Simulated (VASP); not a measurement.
Wanted: the native input for a VASP 6.6.1 run.

```
Task                   : single point
Functional             : PBE
Potentials or basis    : VASP PAW PBE potentials, release 64 (Ti_sv, Se)
Cutoff                 : 500 eV
k mesh                 : 8 × 8 × 8
Occupations            : fermi-dirac, width 0.05 eV
Spin                   : no spin polarisation
Dipole correction      : no
Further INCAR settings : ALGO = Normal; EDIFF = 1e-06; NBANDS = 16
```

The structure of TiSe lies in POSCAR:

```
TiSe
1.0
    3.2027892032      0.0000000000      0.0000000000
    0.0000000000      3.2027892032      0.0000000000
    0.0000000000      0.0000000000      3.2027892032
Ti Se
1 1
Direct
    0.0000000000      0.0000000000      0.0000000000
    0.5000000000      0.5000000000      0.5000000000
```

One way to write it, as run:

INCAR

```
PREC = Accurate
ENCUT = 500
EDIFF = 1E-6
ISMEAR = -1
SIGMA = 0.05
LREAL = False
LASPH = True
NELM = 120
ALGO = Normal
ISIF = 2
LWAVE = False
LCHARG = False
GGA = PE
NBANDS = 16
GGA_COMPAT = False
```

KPOINTS

```
regular mesh
0
Gamma
  8 8 8
```

Potentials or basis: VASP PAW PBE potentials, release 64 (Ti_sv, Se).

Command:

```bash
$ cat potpaw_PBE.64/Ti_sv/POTCAR potpaw_PBE.64/Se/POTCAR > POTCAR
$ mpirun -np 1 vasp_std > vasp.out
```

Results of the run:

* Pressure: 0.2 GPa
* Band gap on the k mesh: zero (bands 9 and 10 overlap by 3.92 eV)

It took 22 s on 1 thread of Intel(R) Xeon(R) Processor (Emerald Rapids) (shared host), peak memory 0.14 GiB.
